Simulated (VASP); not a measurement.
# Y (I4/mmm) in VASP: single point with LDA

Aim: the single point of Y with LDA.

Program: VASP 6.6.1. These are calculated values, not measurements. Logs are shortened: lines on timing, memory, paths and dates and some standing lists are left out, and cuts for length are marked.

## (1) The cell of the first run

Symmetry: I4/mmm, No. 139, tetragonal system. The conventional cell has a = 3.514 Å, b = 3.514 Å, c = 4.224 Å, α = 90.00°, β = 90.00°, γ = 90.00°. Y (site symmetry 4/mmm) has 14 Y at 3.26 to 4.22 Å within 4.3 Å.

## (2) Single point, LDA (strain -0.1500 x Voigt [0, 0, 1, 0, 0, 0])

Contents of INCAR:

```
ALGO = Normal
EDIFF = 1E-6
ENCUT = 520
ISIF = 2
ISMEAR = 0
LASPH = T
LCHARG = F
LREAL = F
LWAVE = F
NBANDS = 12
NELM = 60
PREC = Accurate
SIGMA = 0.15
```

Contents of KPOINTS:

```
k-points
0
Gamma
  16 16 16
```

Contents of POSCAR:

```
Y
1.0
    0.0000000000      2.4850000000      2.1122500000
    2.4850000000      0.0000000000      2.1122500000
    2.4850000000      2.4850000000      0.0000000000
Y
1
Direct
    0.0000000000      0.0000000000      0.0000000000
```

Potentials or basis: VASP PAW LDA potentials, release 64 (Y_sv).

Launch:

```
$ cat potpaw_LDA.64/Y_sv/POTCAR > POTCAR
$ mpirun -np 1 vasp_std > vasp.out
```

OUTCAR:

```text
EDIFF = 1E-6
   ENCUT = 520
   ISIF = 2
   ISMEAR = 0
   LASPH = T
   LREAL = F
   NELM = 60
   PREC = Accurate

 ion  position               nearest neighbor table
   1  0.000  0.000  0.000-

  LATTYP: Found a body centered tetragonal cell.
 ALAT       =     3.5143207025
 C/A-ratio  =     1.2020815280

  Lattice vectors:

 A1 = (   0.0000000000,  -2.4850000000,  -2.1122500000)
 A2 = (   0.0000000000,   2.4850000000,  -2.1122500000)
 A3 = (   2.4850000000,   0.0000000000,   2.1122500000)

Analysis of symmetry for initial positions (statically):
=====================================================================
 Subroutine PRICEL returns:
 Original cell was already a primitive cell.

 Routine SETGRP: Setting up the symmetry group for a
 body centered tetragonal supercell.

 Subroutine GETGRP returns: Found 16 space group operations
 (whereof 16 operations were pure point group operations)
 out of a pool of 16 trial point group operations.

The static configuration has the point symmetry D_4h.

Analysis of symmetry for dynamics (positions and initial velocities):
=====================================================================
 Subroutine PRICEL returns:
 Original cell was already a primitive cell.

 Routine SETGRP: Setting up the symmetry group for a
 body centered tetragonal supercell.

 Subroutine GETGRP returns: Found 16 space group operations
 (whereof 16 operations were pure point group operations)
 out of a pool of 16 trial point group operations.

The dynamic configuration has the point symmetry D_4h.

 Subroutine INISYM returns: Found 16 space group operations
 (whereof 16 operations are pure point group operations),
 and found     1 'primitive' translations

----------------------------------------------------------------------------------------

                                     Primitive cell

  volume of cell :      26.0872

  direct lattice vectors                    reciprocal lattice vectors
     0.000000000  2.485000000  2.112250000    -0.201207243  0.201207243  0.236714404
     2.485000000  0.000000000  2.112250000     0.201207243 -0.201207243  0.236714404
     2.485000000  2.485000000  0.000000000     0.201207243  0.201207243 -0.236714404

  length of vectors
     3.261414580  3.261414580  3.514320702     0.370138378  0.370138378  0.370138378

  position of ions in fractional coordinates (direct lattice)
     0.000000000  0.000000000  0.000000000

  ion indices of the primitive-cell ions
   primitive index   ion index
                 1           1

----------------------------------------------------------------------------------------

 KPOINTS: k-points

Automatic generation of k-mesh.
 Grid dimensions read from file:
 generate k-points for:   16   16   16

 Generating k-lattice:

  Cartesian coordinates                     Fractional coordinates (reciprocal lattice)
    -0.012575453  0.012575453  0.014794650     0.062500000  0.000000000  0.000000000
     0.012575453 -0.012575453  0.014794650     0.000000000  0.062500000  0.000000000
     0.012575453  0.012575453 -0.014794650     0.000000000  0.000000000  0.062500000

  Length of vectors
     0.023133649  0.023133649  0.023133649

  Shift w.r.t. Gamma in fractional coordinates (k-lattice)
     0.000000000  0.000000000  0.000000000

 Subroutine IBZKPT returns following result:
 ===========================================

 Found    349 irreducible k-points:

 Following reciprocal coordinates:
            Coordinates               Weight
  0.000000  0.000000  0.000000      1.000000
  0.062500  0.000000  0.000000      8.000000
  0.125000  0.000000  0.000000      8.000000
  0.187500  0.000000  0.000000      8.000000
  0.250000  0.000000  0.000000      8.000000
  0.312500  0.000000  0.000000      8.000000
[... 16 lines left out ...]
 -0.125000  0.062500  0.000000      8.000000
 -0.062500  0.062500  0.000000      4.000000
 [... further k-points ...]
   k-points           NKPTS =    349   k-points in BZ     NKDIM =    349   number of bands    NBANDS=     12
   number of dos      NEDOS =    301   number of ions     NIONS =      1
   total plane-waves  NPLWV =  16128
   dimension x,y,z NGX =    24 NGY =   24 NGZ =   28
   dimension x,y,z NGXF=    48 NGYF=   48 NGZF=   56
   ions per type =               1
   NGX,Y,Z   is equivalent  to a cutoff of  12.23, 12.23, 13.25 a.u.
   NGXF,Y,Z  is equivalent  to a cutoff of  24.47, 24.47, 26.49 a.u.
 SYSTEM =  unknown system
   PREC   = accura    normal or accurate (medium, high low for compatibility)
   ISTART =      0    job   : 0-new  1-cont  2-samecut
   ICHARG =      2    charge: 1-file 2-atom 10-const
   ISPIN  =      1    spin polarized calculation?
   LNONCOLLINEAR =      F non collinear calculations
   LSORBIT =      F    spin-orbit coupling
   LASPH  =      T    aspherical Exc in radial PAW
   ENCUT  =  520.0 eV  38.22 Ry    6.18 a.u.   6.06  6.06  6.53*2*pi/ulx,y,z
   NELM   =     60;   NELMIN=  2; NELMDL= -5     # of ELM steps
   EDIFF  = 0.1E-05   stopping-criterion for ELM
   LREAL  =      F    real-space projection
   EDIFFG = 0.1E-04   stopping-criterion for IOM
   NSW    =      0    number of steps for IOM
   IBRION =     -1    ionic relax: 0-MD 1-quasi-New 2-CG
   NFREE  =      0    steps in history (QN), initial steepest desc. (CG)
   ISIF   =      2    stress and relaxation
   ISYM   =      2    0-nonsym 1-usesym 2-fastsym
   POTIM  = 0.5000    time-step for ionic-motion
   TEBEG  =    0.0;   TEEND  =   0.0 temperature during run
   PSTRESS=    0.0 pullay stress
   NELECT =      11.0000    total number of electrons
   NUPDOWN=      -1.0000    fix difference up-down
   EMIN   =  10.00;   EMAX   =-10.00  energy-range for DOS
   EFERMI =   0.00;   METHOD = LEGACY
   ISMEAR =     0;   SIGMA  =   0.15  broadening in eV -4-tet -1-fermi 0-gaus
   EFERMI_NEDOS =   21; number of points for ismear=-14 and -15
   IALGO  =     38    algorithm
   IMIX   =      4    mixing-type and parameters
     AMIX     =   0.40;   BMIX     =  1.00
     AMIX_MAG =   1.60;   BMIX_MAG =  1.00
  volume/ion in A,a.u.               =      26.09       176.05
  Fermi-wavevector in a.u.,A,eV,Ry     =   1.227617  2.319860 20.504584  1.507044
  Thomas-Fermi vector in A             =   2.362574
   LORBIT       =      0    0 simple, 1 ext, 2 COOP (PROOUT), +10 PAW based schemes
   GGA     = CA    functional components
   LHFCALC =     F    Hartree Fock is set to
   AEXX    =    0.0000 exact exchange contribution
   IVDW    =     0    specifies the selected vdW correction
   LEPSILON=     F    determine dielectric tensor
   LRPA    =     F    only Hartree local field effects (RPA)
 non-spin polarized calculation
 Gauss-broadening in eV      SIGMA  =   0.15
  energy-cutoff  :      520.00
  volume of cell :       26.09
 maximum number of plane-waves:       724
   NGX = 13   NGY = 13   NGZ = 13

 number of electron      10.9999999 magnetization

 Free energy of the ion-electron system (eV)
  ---------------------------------------------------
  ext. energy  EPLUGINS =         0.00000000
  ---------------------------------------------------
  free energy    TOTEN  =        -6.84044250 eV

  energy without entropy =       -6.82553176  energy(sigma->0) =       -6.83298713

 E-fermi :   4.0928     XC(G=0): -10.5782

 val. band max:        4.0895547093   @ k =  -0.3750   0.0625   0.2500
 cond. band min:       4.0970839076   @ k =   0.3750   0.2500   0.1250
 fundamental gap:      0.0075291984
 Fermi energy:         4.0927726277

 k-point     1 :       0.0000    0.0000    0.0000
  band No.  band energies     occupation
      1     -37.9299      2.00000
      2     -17.4903      2.00000
      3     -17.4903      2.00000
      4     -17.4749      2.00000
      5      -0.9075      2.00000
      6       5.7324      0.00000
      7       5.7324      0.00000
      8       7.1519      0.00000
      9       7.3652      0.00000
     10       9.2713      0.00000
     11      14.0843      0.00000
     12      16.4252      0.00000

 k-point     2 :       0.0625    0.0000    0.0000
  band No.  band energies     occupation
      1     -37.9234      2.00000
      2     -17.5340      2.00000
      3     -17.5007      2.00000
      4     -17.4818      2.00000
      5      -0.7784      2.00000
      6       5.6911      0.00000
      7       5.7785      0.00000
      8       7.0916      0.00000
      9       7.3391      0.00000
     10       9.1733      0.00000
     11      14.3781      0.00000
     12      16.5030      0.00000

 k-point     3 :       0.1250    0.0000    0.0000
  band No.  band energies     occupation
      1     -37.9048      2.00000
      2     -17.6710      2.00000
      3     -17.5302      2.00000
      4     -17.4865      2.00000
      5      -0.4102      2.00000
      6       5.5176      0.00000
      7       5.8459      0.00000
      8       7.0312      0.00000
      9       7.3602      0.00000
     10       8.9542      0.00000
     11      15.0628      0.00000
     12      16.5212      0.00000

 k-point     4 :       0.1875    0.0000    0.0000
  band No.  band energies     occupation
      1     -37.8769      2.00000
      2     -17.8711      2.00000
      3     -17.5739      2.00000
      4     -17.4925      2.00000
      5       0.1393      2.00000
      6       5.2079      0.00000
      7       5.7775      0.00000
      8       7.0996      0.00000
      9       7.6452      0.00000
     10       8.7619      0.00000
     11      15.2636      0.00000
     12      16.7961      0.00000

 k-point     5 :       0.2500    0.0000    0.0000
  band No.  band energies     occupation
      1     -37.8437      2.00000
      2     -18.0990      2.00000
      3     -17.6249      2.00000
      4     -17.4994      2.00000
      5       0.7655      2.00000
      6       4.9234      0.00000
      7       5.5600      0.00000
      8       7.2018      0.00000
      9       8.2546      0.00000
     10       8.7498      0.00000
     11      14.6583      0.00000
     12      17.4556      0.00000
[... 228 lines left out ...]
      1     -37.8331      2.00000
      2     -18.1318      2.00000
      3     -17.6301      2.00000
      4     -17.5569      2.00000
      5       0.9868      2.00000
      6       4.8844      0.00000
      7       5.6348      0.00000
      8       6.8345      0.00000
      9       8.0161      0.00000
     10       9.2429      0.00000
     11      15.2233      0.00000
     12      17.3522      0.00000

 k-point    22 :      -0.1875    0.0625    0.0000
  band No.  band energies     occupation
      1     -37.8662      2.00000
      2     -17.9091      2.00000
      3     -17.5790      2.00000
      4     -17.5478      2.00000
      5       0.3654      2.00000
      6       5.1068      0.00000
      7       5.8981      0.00000
      8       6.9594      0.00000
      9       7.3546      0.00000
     10       8.9779      0.00000
     11      15.7391      0.00000
     12      17.1390      0.00000

 k-point    23 :      -0.1250    0.0625    0.0000
  band No.  band energies     occupation
      1     -37.8950      2.00000
      2     -17.7106      2.00000
      3     -17.5362      2.00000
      4     -17.5341      2.00000
      5      -0.2026      2.00000
      6       5.3574      0.00000
      7       5.9931      0.00000
      8       7.0675      0.00000
      9       7.1237      0.00000
     10       8.9013      0.00000
     11      15.4558      0.00000
     12      16.6979      0.00000

 k-point    24 :      -0.0625    0.0625    0.0000
  band No.  band energies     occupation
      1     -37.9150      2.00000
      2     -17.5782      2.00000
      3     -17.5098      2.00000
      4     -17.5086      2.00000
      5      -0.6052      2.00000
      6       5.5500      0.00000
      7       5.8733      0.00000
      8       7.1629      0.00000
      9       7.2086      0.00000
     10       9.0163      0.00000
     11      14.7147      0.00000
     12      16.5631      0.00000

 [... further k-points ...]

------------------------ aborting loop because EDIFF is reached ----------------------------------------

  FORCE on cell =-STRESS in cart. coord.  units (eV):
  Direction    XX          YY          ZZ          XY          YZ          ZX
  --------------------------------------------------------------------------------------
  -------------------------------------------------------------------------------------
  Total        0.7988631      0.7988631      1.5761073      0.0000000      0.0000000     -0.0000000
  in kB       49.0630862     49.0630862     96.7984205      0.0000000      0.0000000     -0.0000000
  external PRESSURE =      64.9748643 kB  Pullay stress =       0.0000000 kB

 VOLUME and BASIS-vectors are now :
 -----------------------------------------------------------------------------
  energy-cutoff  :      520.00
  volume of cell :       26.09
      direct lattice vectors                 reciprocal lattice vectors
     0.000000000  2.485000000  2.112250000    -0.201207243  0.201207243  0.236714404
     2.485000000  0.000000000  2.112250000     0.201207243 -0.201207243  0.236714404
     2.485000000  2.485000000  0.000000000     0.201207243  0.201207243 -0.236714404

 POSITION                                       TOTAL-FORCE (eV/Angst)
 -----------------------------------------------------------------------------------
      0.00000      0.00000      0.00000         0.000000      0.000000      0.000000
 -----------------------------------------------------------------------------------
    total drift:                               -0.000000     -0.000000      0.000000

  FREE ENERGIE OF THE ION-ELECTRON SYSTEM (eV)
  ---------------------------------------------------
  free  energy   TOTEN  =        -6.8404424994 eV

  energy  without entropy=       -6.8255317586  energy(sigma->0) =       -6.83298713
```

Wall time 86 s (1 thread of Intel Xeon 8481C, shared host); peak memory 0.24 GiB.

Results:

* Free energy: -6.8404 eV
* Pressure: 6.5 GPa
* Band gap on the k mesh: zero (an odd number of electrons rules out a gap without spin polarisation)

Caveat: the cell differs from its parent crystal (strain -0.1500 x Voigt [0, 0, 1, 0, 0, 0]); the cell stands under pressure.
